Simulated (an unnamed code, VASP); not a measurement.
**Be: VASP beside the unnamed code**

```
CELL_PARAMETERS angstrom
3.00036 1.73226 2.10208
-3.00036 1.73226 2.10208
0.00000 -3.46452 2.10208
ATOMIC_POSITIONS crystal
Be 0.80747 0.19253 0.50000
Be 0.69559 0.30441 0.00000
Be 0.25393 0.25393 0.25393
Be 0.19253 0.50000 0.80747
Be 0.50000 0.80747 0.19253
Be 0.74607 0.74607 0.74607
Be 0.00000 0.69559 0.30441
Be 0.30441 0.00000 0.69559
```

Alike in both runs: functional PBE; k mesh 12 × 12 × 12; occupations gaussian, width 0.1 eV; no spin polarisation.

The unnamed code relaxed the structure, and its values are those at the end. VASP's run is a single point on that final structure, the one shown.

```csv
,VASP,unnamed code
version,VASP 6.6.1,unnamed code
potentials or method,"VASP PAW PBE potentials, release 64 (Be)","scalar-relativistic, plane waves, PAW"
plane-wave cutoff (eV),520,420
valence electrons in the cell,16,16
```

VASP gave:

* gap on the k mesh at the Fermi level (eV): none
* pressure (GPa): 0.2

Question: What did the unnamed code give for the same quantities?

Answer: gap on the k mesh at the Fermi level (eV): none; pressure (GPa): 0.0.

A gap of «none» marks a metal or a gap that the smearing closes.

How long it took:

- unnamed code: 14 s of wall time on 4 threads of an Arm Neoverse V2, started by `dft run input.yaml --threads 4 --pin off --max-ram 8192MiB --backend cpu --events-out ev --progress --plain --runs-dir out`.

Each run was timed once on a shared host, so it is rough. The unnamed code's time covers its whole relaxation, of 3 steps. The unnamed code was a development build. These times show the scale of the cost.
